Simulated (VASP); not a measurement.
**MgSe: single point with PBE**

Crystal: MgSe.

```
Mg Se
1.0
     4.49026    0.00000    0.00000
    -2.24513    3.88868    0.00000
     0.00000    0.00000    2.75881
Mg Se
1 1
Cartesian
  0.0000 0.0000 0.0000
  2.2451 1.2962 1.3794
```

| Item | Value |
| --- | --- |
| Program | VASP 6.6.1 |
| Task | single point |
| Functional | PBE |
| Potentials or basis | VASP PAW PBE potentials, release 64 (Mg, Se) |
| Cutoff | 600 eV |
| k mesh | 7 × 7 × 10 |
| Occupations | gaussian, width 0.025 eV |
| Spin | no spin polarisation |
| Dipole correction | no |
| Further INCAR settings | ALGO = Normal; EDIFF = 1e-06; NBANDS = 11 |

```yaml
Pressure: 2.7 GPa
Band_gap_on_the_k_mesh: zero (band 4 reaches 5.11 eV, above the bottom of band 5 at 2.56 eV)
```

Stress tensor (GPa, compression positive):
```
-1.91  0.00  0.00
 0.00 -1.91  0.00
 0.00  0.00 11.80
```

Levels at points of the mesh, in eV from the Fermi level:
```
           k point  band 2  band 3  band 4  band 5  band 6  band 7
(0.00, 0.00, 0.00)   -4.37   -4.37   -2.61    2.18    2.18    2.22
(0.00, 0.00, 0.50)   -7.20   -2.00   -2.00    1.04    3.41    4.54
```

It took 16 s on 1 thread of Intel(R) Xeon(R) Platinum 8375C CPU @ 2.90GHz (Ice Lake) (shared host), peak memory 0.2 GiB.
